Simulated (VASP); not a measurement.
# SiC3 (R-3m) in VASP: further runs

Aim: see how the results for SiC3 move with the level of theory and the settings. Levels: r2SCAN, PBE. Tasks: single point, relaxation of cell and atoms.

Program: VASP 6.6.1. These are calculated values, not measurements. Logs are shortened: lines on timing, memory, paths and dates and some standing lists are left out, and cuts for length are marked.

### 1 The cell of the first run

The structure is trigonal, space group R-3m (No. 166). The conventional cell has a = 5.632 Å, b = 5.632 Å, c = 9.984 Å, α = 90.00°, β = 90.00°, γ = 120.00°. Within 2.5 Å of Si (site symmetry 3m) lie 3 C at 1.88 Å and 1 Si at 2.46 Å. C (site symmetry m) has 2 C at 1.42 Å and 1 Si at 1.88 Å within 1.9 Å.

### 2 Single point, r2SCAN

Contents of POSCAR:

```
SiC3
1.0
    2.8158357301      1.6257235168      3.3279791258
   -2.8158357301      1.6257235168      3.3279791258
    0.0000000000     -3.2514470335      3.3279791258
Si C
2 6
Direct
    0.6230388063      0.6230388063      0.6230388063
    0.3769611937      0.3769611937      0.3769611937
    0.7091980701      0.1459817851      0.1459817851
    0.8540182149      0.2908019299      0.8540182149
    0.1459817851      0.7091980701      0.1459817851
    0.2908019299      0.8540182149      0.8540182149
    0.1459817851      0.1459817851      0.7091980701
    0.8540182149      0.8540182149      0.2908019299
```

Contents of INCAR.step1:

```
SYSTEM = SiC3
PREC     = Accurate       ! precision mode
ENCUT    = 520            ! plane-wave cutoff, eV
ISMEAR   = 0              ! smearing method
SIGMA    = 0.02           ! smearing width, eV
LREAL    = .False.        ! projectors in reciprocal space
LASPH    = .True.         ! aspherical terms in the spheres
NELM     = 100            ! most SCF steps
NBANDS   = 26             ! bands
GGA      = PE             ! functional
ALGO     = Normal         ! electronic algorithm
EDIFF    = 1E-4           ! SCF threshold, eV
LWAVE    = .True.         ! write WAVECAR
LCHARG   = .False.        ! write CHGCAR
```

Contents of INCAR.step2:

```
SYSTEM = SiC3
PREC     = Accurate       ! precision mode
ENCUT    = 520            ! plane-wave cutoff, eV
EDIFF    = 1E-6           ! SCF threshold, eV
ISMEAR   = 0              ! smearing method
SIGMA    = 0.02           ! smearing width, eV
LREAL    = .False.        ! projectors in reciprocal space
LASPH    = .True.         ! aspherical terms in the spheres
NELM     = 100            ! most SCF steps
ALGO     = Normal         ! electronic algorithm
ISIF     = 2              ! what is computed and relaxed
LWAVE    = .False.        ! write WAVECAR
LCHARG   = .False.        ! write CHGCAR
METAGGA  = R2SCAN         ! meta-GGA
LMIXTAU  = .True.       
NBANDS   = 26             ! bands
ISTART   = 1
```

Contents of KPOINTS:

```
Automatic mesh
0
Gamma
  6 6 6
  0 0 0
```

Potentials or basis: VASP PAW PBE potentials, release 64 (Si, C).

Run with:

```console
> cat potpaw_PBE.64/Si/POTCAR potpaw_PBE.64/C/POTCAR > POTCAR
> cp INCAR.step1 INCAR
> mpirun -np 1 vasp_std > vasp.out
> cp INCAR.step2 INCAR
> mpirun -np 1 vasp_std > vasp.out
```

OUTCAR:

```text
SYSTEM = SiC3
   PREC = Accurate
   ENCUT = 520
   EDIFF = 1E-6
   ISMEAR = 0
   LREAL = .False.
   LASPH = .True.
   NELM = 100
   ISIF = 2
   METAGGA = R2SCAN
   ISTART = 1

 ion  position               nearest neighbor table
   1  0.623  0.623  0.623-   4 1.88   6 1.88   8 1.88   2 2.46
   2  0.377  0.377  0.377-   3 1.88   5 1.88   7 1.88   1 2.46
   3  0.709  0.146  0.146-   4 1.42   8 1.42   2 1.88
   4  0.854  0.291  0.854-   3 1.42   7 1.42   1 1.88
   5  0.146  0.709  0.146-   6 1.42   8 1.42   2 1.88
   6  0.291  0.854  0.854-   5 1.42   7 1.42   1 1.88
   7  0.146  0.146  0.709-   4 1.42   6 1.42   2 1.88
   8  0.854  0.854  0.291-   3 1.42   5 1.42   1 1.88

  LATTYP: Found a trigonal (rhomboedric) cell.
 ALAT       =     4.6526715846
 COS(alpha) =     0.2674456868

  Lattice vectors:

 A1 = (   2.8158357301,   1.6257235168,   3.3279791258)
 A2 = (  -2.8158357301,   1.6257235168,   3.3279791258)
 A3 = (   0.0000000000,  -3.2514470335,   3.3279791258)

Analysis of symmetry for initial positions (statically):
=====================================================================
 Subroutine PRICEL returns:
 Original cell was already a primitive cell.

 Routine SETGRP: Setting up the symmetry group for a
 trigonal (rhombohedral) supercell.

 Subroutine GETGRP returns: Found 12 space group operations
 (whereof 12 operations were pure point group operations)
 out of a pool of 12 trial point group operations.

The static configuration has the point symmetry D_3d.

Analysis of symmetry for dynamics (positions and initial velocities):
=====================================================================
 Subroutine PRICEL returns:
 Original cell was already a primitive cell.

 Routine SETGRP: Setting up the symmetry group for a
 trigonal (rhombohedral) supercell.

 Subroutine GETGRP returns: Found 12 space group operations
 (whereof 12 operations were pure point group operations)
 out of a pool of 12 trial point group operations.

The dynamic configuration has the point symmetry D_3d.

 Subroutine INISYM returns: Found 12 space group operations
 (whereof 12 operations are pure point group operations),
 and found     1 'primitive' translations

----------------------------------------------------------------------------------------

                                     Primitive cell

  volume of cell :      91.4083

  direct lattice vectors                    reciprocal lattice vectors
     2.815835730  1.625723517  3.327979126     0.177567176  0.102518457  0.100160885
    -2.815835730  1.625723517  3.327979126    -0.177567176  0.102518457  0.100160885
     0.000000000 -3.251447033  3.327979126     0.000000000 -0.205036914  0.100160885

  length of vectors
     4.652671585  4.652671585  4.652671585     0.228193644  0.228193644  0.228193644

  position of ions in fractional coordinates (direct lattice)
     0.623038806  0.623038806  0.623038806
     0.376961194  0.376961194  0.376961194
     0.709198070  0.145981785  0.145981785
     0.854018215  0.290801930  0.854018215
     0.145981785  0.709198070  0.145981785
     0.290801930  0.854018215  0.854018215
     0.145981785  0.145981785  0.709198070
     0.854018215  0.854018215  0.290801930

  ion indices of the primitive-cell ions
   primitive index   ion index
                 1           1
                 2           2
                 3           3
                 4           4
                 5           5
                 6           6
                 7           7
                 8           8

----------------------------------------------------------------------------------------

 KPOINTS: Automatic mesh

Automatic generation of k-mesh.
 Grid dimensions read from file:
 generate k-points for:    6    6    6

 Generating k-lattice:

  Cartesian coordinates                     Fractional coordinates (reciprocal lattice)
     0.029594529  0.017086410  0.016693481     0.166666667 -0.000000000 -0.000000000
    -0.029594529  0.017086410  0.016693481    -0.000000000  0.166666667 -0.000000000
     0.000000000 -0.034172819  0.016693481     0.000000000  0.000000000  0.166666667

  Length of vectors
     0.038032274  0.038032274  0.038032274

  Shift w.r.t. Gamma in fractional coordinates (k-lattice)
     0.000000000  0.000000000  0.000000000

 Subroutine IBZKPT returns following result:
 ===========================================

 Found     32 irreducible k-points:

 Following reciprocal coordinates:
            Coordinates               Weight
  0.000000  0.000000  0.000000      1.000000
  0.166667 -0.000000  0.000000      6.000000
  0.333333 -0.000000  0.000000      6.000000
  0.500000  0.000000  0.000000      3.000000
  0.166667  0.166667  0.000000      6.000000
  0.333333  0.166667  0.000000     12.000000
[... 16 lines left out ...]
  0.500000  0.500000  0.166667      6.000000
 -0.333333  0.500000  0.166667     12.000000
 [... further k-points ...]
   k-points           NKPTS =     32   k-points in BZ     NKDIM =     32   number of bands    NBANDS=     26
   number of dos      NEDOS =    301   number of ions     NIONS =      8
   total plane-waves  NPLWV =  46656
   dimension x,y,z NGX =    36 NGY =   36 NGZ =   36
   dimension x,y,z NGXF=    72 NGYF=   72 NGZF=   72
   ions per type =               2   6
   NGX,Y,Z   is equivalent  to a cutoff of  12.86, 12.86, 12.86 a.u.
   NGXF,Y,Z  is equivalent  to a cutoff of  25.73, 25.73, 25.73 a.u.
 SYSTEM =  SiC3
   PREC   = accura    normal or accurate (medium, high low for compatibility)
   ISTART =      1    job   : 0-new  1-cont  2-samecut
   ICHARG =      0    charge: 1-file 2-atom 10-const
   ISPIN  =      1    spin polarized calculation?
   LNONCOLLINEAR =      F non collinear calculations
   LSORBIT =      F    spin-orbit coupling
   LASPH  =      T    aspherical Exc in radial PAW
   ENCUT  =  520.0 eV  38.22 Ry    6.18 a.u.   8.65  8.65  8.65*2*pi/ulx,y,z
   NELM   =    100;   NELMIN=  2; NELMDL=  0     # of ELM steps
   EDIFF  = 0.1E-05   stopping-criterion for ELM
   LREAL  =      F    real-space projection
   EDIFFG = 0.1E-04   stopping-criterion for IOM
   NSW    =      0    number of steps for IOM
   IBRION =     -1    ionic relax: 0-MD 1-quasi-New 2-CG
   NFREE  =      0    steps in history (QN), initial steepest desc. (CG)
   ISIF   =      2    stress and relaxation
   ISYM   =      2    0-nonsym 1-usesym 2-fastsym
   POTIM  = 0.5000    time-step for ionic-motion
   TEBEG  =    0.0;   TEEND  =   0.0 temperature during run
   PSTRESS=    0.0 pullay stress
   NELECT =      32.0000    total number of electrons
   NUPDOWN=      -1.0000    fix difference up-down
   EMIN   =  10.00;   EMAX   =-10.00  energy-range for DOS
   EFERMI =   0.00;   METHOD = LEGACY
   ISMEAR =     0;   SIGMA  =   0.02  broadening in eV -4-tet -1-fermi 0-gaus
   EFERMI_NEDOS =   21; number of points for ismear=-14 and -15
   IALGO  =     38    algorithm
   IMIX   =      4    mixing-type and parameters
     AMIX     =   0.40;   BMIX     =  1.00
     AMIX_MAG =   1.60;   BMIX_MAG =  1.00
  volume/ion in A,a.u.               =      11.43        77.11
  Fermi-wavevector in a.u.,A,eV,Ry     =   1.153797  2.180361 18.112733  1.331248
  Thomas-Fermi vector in A             =   2.290439
   LORBIT       =      0    0 simple, 1 ext, 2 COOP (PROOUT), +10 PAW based schemes
   METAGGA = R2SCAN    functional components
   LHFCALC =     F    Hartree Fock is set to
   AEXX    =    0.0000 exact exchange contribution
   IVDW    =     0    specifies the selected vdW correction
   LEPSILON=     F    determine dielectric tensor
   LRPA    =     F    only Hartree local field effects (RPA)
 non-spin polarized calculation
 Gauss-broadening in eV      SIGMA  =   0.02
  energy-cutoff  :      520.00
  volume of cell :       91.41
 maximum number of plane-waves:      2481
 NGX is ok and might be reduce to    36

 number of electron      31.9999999 magnetization

 Free energy of the ion-electron system (eV)
  ---------------------------------------------------
  ext. energy  EPLUGINS =         0.00000000
  ---------------------------------------------------
  free energy    TOTEN  =       -74.92992908 eV

  energy without entropy =      -74.92992908  energy(sigma->0) =      -74.92992908

 E-fermi :   4.8918     XC(G=0): -10.6216

 val. band max:        4.7252149353   @ k =   0.5000   0.5000   0.0000
 cond. band min:       5.7343500624   @ k =   0.0000   0.0000   0.0000
 fundamental gap:      1.0091351271
 Fermi energy:         4.8918097142

 k-point     1 :       0.0000    0.0000    0.0000
  band No.  band energies     occupation
      1     -13.4963      2.00000
      2      -9.7631      2.00000
      3      -9.7631      2.00000
      4      -6.3466      2.00000
      5      -6.3466      2.00000
      6      -6.0701      2.00000
[... 18 lines left out ...]
     25      12.6373      0.00000
     26      13.3621      0.00000

 k-point     2 :       0.1667   -0.0000    0.0000
  band No.  band energies     occupation
      1     -13.4023      2.00000
      2     -10.0780      2.00000
      3      -9.7936      2.00000
      4      -6.5421      2.00000
      5      -6.1881      2.00000
      6      -5.6522      2.00000
[... 18 lines left out ...]
     25      12.6421      0.00000
     26      13.6378      0.00000

 k-point     3 :       0.3333   -0.0000    0.0000
  band No.  band energies     occupation
      1     -13.1746      2.00000
      2     -10.6603      2.00000
      3      -9.8505      2.00000
      4      -6.8346      2.00000
      5      -5.8272      2.00000
      6      -4.6909      2.00000
[... 572 lines left out ...]
 k-point    23 :       0.5000    0.5000    0.1667
  band No.  band energies     occupation
      1     -12.9967      2.00000
      2     -10.4699      2.00000
      3     -10.0839      2.00000
      4      -7.4186      2.00000
      5      -5.8022      2.00000
      6      -3.9979      2.00000
[... 18 lines left out ...]
     25      13.8010      0.00000
     26      13.8457      0.00000

 k-point    24 :      -0.3333    0.5000    0.1667
  band No.  band energies     occupation
      1     -12.9255      2.00000
      2     -10.5871      2.00000
      3     -10.3085      2.00000
      4      -7.1824      2.00000
      5      -5.8491      2.00000
      6      -3.2011      2.00000
[... 18 lines left out ...]
     25      13.2582      0.00000
     26      13.5948      0.00000

 [... further k-points ...]

------------------------ aborting loop because EDIFF is reached ----------------------------------------

  FORCE on cell =-STRESS in cart. coord.  units (eV):
  Direction    XX          YY          ZZ          XY          YZ          ZX
  --------------------------------------------------------------------------------------
  -------------------------------------------------------------------------------------
  Total       -1.9403455     -1.9403455     -1.0865299      0.0000000     -0.0000000      0.0000000
  in kB      -34.0097778    -34.0097778    -19.0443611      0.0000000     -0.0000000      0.0000000
  external PRESSURE =     -29.0213056 kB  Pullay stress =       0.0000000 kB

 VOLUME and BASIS-vectors are now :
 -----------------------------------------------------------------------------
  energy-cutoff  :      520.00
  volume of cell :       91.41
      direct lattice vectors                 reciprocal lattice vectors
     2.815835730  1.625723517  3.327979126     0.177567176  0.102518457  0.100160885
    -2.815835730  1.625723517  3.327979126    -0.177567176  0.102518457  0.100160885
     0.000000000 -3.251447033  3.327979126     0.000000000 -0.205036914  0.100160885

 POSITION                                       TOTAL-FORCE (eV/Angst)
 -----------------------------------------------------------------------------------
      0.00000      0.00000      6.22038        -0.000000      0.000000      0.023572
      0.00000      0.00000      3.76356        -0.000000     -0.000000     -0.023572
      1.58592      0.91563      3.33185        -0.045286     -0.026146      0.002453
      1.58592     -0.91563      6.65209        -0.045286      0.026146     -0.002453
     -1.58592      0.91563      3.33185         0.045286     -0.026146      0.002453
     -1.58592     -0.91563      6.65209         0.045286      0.026146     -0.002453
      0.00000     -1.83127      3.33185        -0.000000      0.052292      0.002453
      0.00000      1.83127      6.65209        -0.000000     -0.052292     -0.002453
 -----------------------------------------------------------------------------------
    total drift:                               -0.000000     -0.000000      0.000000

  FREE ENERGIE OF THE ION-ELECTRON SYSTEM (eV)
  ---------------------------------------------------
  free  energy   TOTEN  =       -74.9299290790 eV

  energy  without entropy=      -74.9299290790  energy(sigma->0) =      -74.92992908
```

Wall time 3.9 min (1 thread of Intel Xeon 6975P-C (Granite Rapids), shared host); peak memory 0.23 GiB.

Results:

```
Free energy            : -74.9299 eV
Pressure               : -2.9 GPa
Largest force          : 0.052 eV/Å
Band gap on the k mesh : 1.01 eV (least direct gap 1.91 eV)
```

Forces in eV/Å, atoms in the order of the input:
```
Si   0.000  0.000  0.024
Si   0.000  0.000 -0.024
C   -0.045 -0.026  0.002
C   -0.045  0.026 -0.002
C    0.045 -0.026  0.002
C    0.045  0.026 -0.002
C    0.000  0.052  0.002
C    0.000 -0.052 -0.002
```

Stress tensor (GPa, compression positive):
```
-3.40  0.00  0.00
 0.00 -3.40  0.00
 0.00  0.00 -1.90
```

Caveat: the PAW data sets were made with another functional, which shifts forces and pressure a little. A k mesh can miss the band edges.

[end of part 1 of 2]
